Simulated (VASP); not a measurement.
Set up this calculation in VASP 6.6.1, as the native input.

- Task: single point
- Functional: PBE
- Dispersion: D3(BJ)
- Potentials or basis: VASP PAW PBE potentials, release 64 (H, Si, B, Cl)
- Cutoff: 420 eV
- k mesh: 1 × 1 × 1
- Occupations: fermi-dirac, width 0.02 eV
- Spin: no spin polarisation
- Dipole correction: no
- Further INCAR settings: LREAL = Auto; ALGO = Normal; EDIFF = 1e-06; NBANDS = 78; NELMDL = -8

The structure of Si20BH8Cl3 lies in POSCAR:

```
Si20BH8Cl3
1.0
    7.6791800000      0.0000000000      0.0000000000
    0.0000000000      7.6791800000      0.0000000000
    0.0000000000      0.0000000000     21.2555000000
H Si B Cl
8 20 1 3
Direct
    0.4093926695      0.0000000000      0.0470466468
    0.0906086327      0.0000000000      0.0470466468
    0.9093939718      0.0000000000      0.0470466468
    0.5906099349      0.0000000000      0.0470466468
    0.4093926695      0.5000013022      0.0470466468
    0.0906086327      0.5000013022      0.0470466468
    0.9093939718      0.5000013022      0.0470466468
    0.5906099349      0.5000013022      0.0470466468
    0.2500006511      0.0000000000      0.0877655195
    0.7500019533      0.0000000000      0.0877655195
    0.2500006511      0.5000013022      0.0877655195
    0.7500019533      0.5000013022      0.0877655195
    0.2495709177      0.2544282072      0.1467526052
    0.7503795978      0.2556783407      0.1466114653
    0.2501308733      0.7412119523      0.1486579944
    0.7499498644      0.7412249745      0.1483521912
   -0.0000130222      0.2635698082      0.2019806638
    0.5002487245      0.2635437638      0.2027428195
   -0.0004818223      0.7535830649      0.2090329562
    0.5004440578      0.7532054204      0.2091223448
    0.0013152446      0.0097406233      0.2643456988
    0.4967327241      0.0080086676      0.2654842276
    0.0007032001      0.5004961467      0.2743431112
    0.4994153022      0.5013295690      0.2754251841
    0.2484510065      0.0784719202      0.3225376961
    0.7489080865      0.0812847205      0.3180917880
    0.2493625621      0.3454405288      0.2824022018
    0.7504577312      0.3482533291      0.2823739738
   -0.0001172000      0.7405478189      0.4231987015
   -0.1144523243      0.9399310864      0.4120298276
   -0.1207029917      0.5499285080      0.4083131425
    0.2257142039      0.7404696856      0.4088541789
```

These files were run (other wordings do the same):

INCAR

```
PREC = Accurate ; ENCUT = 420
EDIFF = 1E-6 ; ISMEAR = -1
SIGMA = 0.02 ; LREAL = Auto
LASPH = True ; NELM = 120
ALGO = Normal ; ISIF = 2
LWAVE = False ; LCHARG = False
GGA = PE ; IVDW = 12
NBANDS = 78 ; GGA_COMPAT = False
NELMDL = -8
```

KPOINTS

```
Automatic mesh
0
Gamma
  1 1 1
```

Potentials or basis: VASP PAW PBE potentials, release 64 (H, Si, B, Cl).

Launch:

```bash
$ cat potpaw_PBE.64/H/POTCAR potpaw_PBE.64/Si/POTCAR potpaw_PBE.64/B/POTCAR potpaw_PBE.64/Cl/POTCAR > POTCAR
$ mpirun -np 1 vasp_gam > vasp.out
```

Results of the run:

```json
{
  "Largest force": "1.668 eV/Å",
  "Band gap on the k mesh": "0.92 eV",
  "Dispersion energy per atom": "-0.184 eV"
}
```

Caveat: the k points lie up to 0.82 Å⁻¹ apart, too coarse for converged energies, forces and pressures; there is no dipole correction, which matters where the two faces differ.

It took 4.9 min on 1 thread of Intel Xeon 8481C (shared host), peak memory 0.79 GiB.
